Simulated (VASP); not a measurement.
HfSi (zincblende type): relaxation of cell and atoms with PBEsol

Crystal: HfSi (zincblende type).

```
Hf Si
1.0
     0.00000    2.30344    2.30344
     2.30344    0.00000    2.30344
     2.30344    2.30344    0.00000
Hf Si
1 1
Cartesian
  0.0000 0.0000 0.0000
  1.1517 1.1517 1.1517
```

```json
{
  "Program": "VASP 6.6.1",
  "Task": "relaxation of cell and atoms",
  "Functional": "PBEsol",
  "Potentials or basis": "VASP PAW PBE potentials, release 64 (Hf_pv, Si)",
  "Cutoff": "500 eV",
  "k mesh": "13 × 13 × 13",
  "Occupations": "fermi-dirac, width 0.1 eV",
  "Spin": "no spin polarisation",
  "Target pressure": "190 GPa",
  "Dipole correction": "no",
  "Further INCAR settings": "ALGO = Normal; EDIFF = 1e-07; IBRION = 2; EDIFFG = -0.005; NSW = 32; ISIF = 3"
}
```

The relaxed volume is 12.33 Å³/atom. The relaxed cell is a = 3.267 Å, b = 3.267 Å, c = 3.267 Å, α = 60.00°, β = 60.00°, γ = 60.00° and the space group after relaxing (to 0.1 Å) is F-43m (No. 216). The energy change on relaxing (the run minimises the enthalpy) is -131.0 meV/atom, the ionic steps are 4 and the pressure after relaxing is 190.0 GPa. The band gap on the k mesh is zero (bands 7 and 8 overlap by 2.98 eV).

The path:
```
step  energy change (eV)  largest force (eV/Å)  pressure (GPa)  volume (Å³)
   1              0.0000                0.0000          195.08        24.44
   2             -1.5657                0.0000          165.20        25.84
   3             -0.2680                0.0000          189.88        24.67
   4             -0.2621                0.0000          189.99        24.66
```

Final structure:
```
Hf Si
1.0
     0.00000    2.31027    2.31027
     2.31027    0.00000    2.31027
     2.31027    2.31027    0.00000
Hf Si
1 1
Direct
  0.00000 0.00000 0.00000
  0.25000 0.25000 0.25000
```

Levels at points of the mesh, in eV from the Fermi level:
| k point | band 3 | band 4 | band 5 | band 6 | band 7 | band 8 | band 9 | band 10 | band 11 |
| --- | --- | --- | --- | --- | --- | --- | --- | --- | --- |
| (0.00, 0.00, 0.00) | -29.55 | -11.47 | -3.07 | -3.07 | -3.07 | 1.37 | 1.37 | 8.82 | 9.42 |

Wall time 35 s on 1 thread of AMD EPYC 9R45 96-Core Processor (Zen 5) (shared host), peak memory 0.13 GiB.

Caveat: the cell is relaxed towards a set pressure, so the run minimises the enthalpy, not the energy; the PAW data sets were made with another functional, which shifts forces and pressure a little; spin-orbit coupling is left out, which moves the levels of the heavy elements.
